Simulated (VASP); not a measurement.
Write the native input for VASP 6.6.1 that does the following.

```
Task                   : single point
Functional             : PBE
Dispersion             : D3(BJ)
Potentials or basis    : VASP PAW PBE potentials, release 64 (Sn_d, O)
Cutoff                 : 520 eV
k mesh                 : 7 × 8 × 1
Occupations            : gaussian, width 0.05 eV
Spin                   : no spin polarisation
Dipole correction      : yes
Further INCAR settings : ALGO = Normal; EDIFF = 1e-06; NBANDS = 50; NELMDL = -8
```

The structure of SnO lies in POSCAR:

```
SnO
1.0
    3.9397257363      0.0000000000      0.0000000000
    0.0000000000      3.3762903393      0.0000000000
    0.0000000000      0.0000000000     22.8268120960
Sn O
4 4
Direct
    0.1289479772      0.2500000000      0.3138154385
    0.6289479772      0.7500000000      0.1971365945
    0.9622813105      1.0833333333      0.5969651846
    0.4622813105      0.5833333333      0.4802863405
    0.4310520228      0.7500000000      0.2846288094
   -0.0689479772      0.2500000000      0.2263232236
    0.6601772649      0.5833333333      0.5677785554
    1.1601772649      1.0833333333      0.5094729697
```

This cell differs from its parent crystal: layers slid over each other.

One way to write it, as run:

INCAR

```
ALGO = Normal
DIPOL = 0.5 0.5 0.397
EDIFF = 1E-6
ENCUT = 520
GGA = PE
GGA_COMPAT = F
IDIPOL = 3
ISIF = 2
ISMEAR = 0
IVDW = 12
LASPH = T
LCHARG = T
LDIPOL = T
LELF = T
LREAL = F
LVACPOTAV = T
LVHAR = T
LWAVE = F
NBANDS = 50
NELM = 120
NELMDL = -8
PREC = Accurate
SIGMA = 0.05
```

KPOINTS

```
k-points
0
Gamma
  7 8 1
```

Potentials or basis: VASP PAW PBE potentials, release 64 (Sn_d, O).

The run is started by

```bash
$ cat potpaw_PBE.64/Sn_d/POTCAR potpaw_PBE.64/O/POTCAR > POTCAR
$ mpirun -np 1 vasp_std > vasp.out
```

It gave:

- Largest force: 0.188 eV/Å
- Band gap on the k mesh: 2.32 eV (least direct gap 2.50 eV)
- Dispersion energy per atom: -0.169 eV

Caveat: the cell differs from its parent crystal (layers slid over each other); spin-orbit coupling is left out, which moves the levels of the heavy elements.

It took 28 min on 1 thread of Intel Xeon 8259CL, with other jobs on the host, peak memory 0.61 GiB.
